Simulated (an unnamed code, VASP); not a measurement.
## FeI3 in VASP and in the unnamed code

```
CELL_PARAMETERS angstrom
5.48665 0.00000 5.48665
0.00000 5.48665 5.48665
0.00000 0.00000 10.97330
ATOMIC_POSITIONS crystal
Fe 0.00000 0.00000 0.00000
Fe 0.00000 0.00000 0.50000
I 0.50000 0.00000 0.75000
I 0.00000 0.00000 0.25000
I 0.00000 0.50000 0.75000
I 0.50000 0.00000 0.25000
I 0.00000 0.00000 0.75000
I 0.00000 0.50000 0.25000
```

Alike in both runs: functional PBE; k mesh 6 × 6 × 3; occupations gaussian, width 0.05 eV; collinear spin.

The unnamed code relaxed the structure, and its values are those at the end. VASP's run is a single point on that final structure, the one shown.

```csv
,VASP,unnamed code
version,VASP 6.6.1,unnamed code
potentials or method,"VASP PAW PBE potentials, release 64 (Fe, I)","scalar-relativistic, plane waves, PAW"
plane-wave cutoff (eV),520,420
valence electrons in the cell,58,134
```

The unnamed code gave:

```
gap on the k mesh at the Fermi level (eV)                     : none
pressure (GPa)                                                : 0.6
net moment per atom (μB)                                      : 0.00
size of the moment on the site where the two differ most (μB) : 3.35
```

Task: What did VASP give for the same quantities?

Result: gap on the k mesh at the Fermi level (eV): none; pressure (GPa): 0.5; net moment per atom (μB): 0.00; size of the moment on the site where the two differ most (μB): 3.30.

Site moments also hang on the region over which each program counts them. A gap of «none» marks a metal or a gap that the smearing closes. With one functional, cell and mesh, what is left measures potentials, basis and numerics. VASP's potentials hold 58 valence electrons a cell and the unnamed code's 134, so a difference there can come from the potentials and not from the codes. The unnamed code's warnings: stress scf threshold loose.

Neither program's run includes spin-orbit coupling.

How long it took:

- unnamed code: 49 s of wall time on 2 threads of an Arm Neoverse V2, started by `dft run input.yaml --threads 2 --pin off --max-ram 2662MiB --backend cpu --events-out ev --progress --plain --runs-dir out`.

Each run was timed once on a shared host, so it is rough. The unnamed code's time covers its whole relaxation, of 2 steps. The unnamed code was a development build.
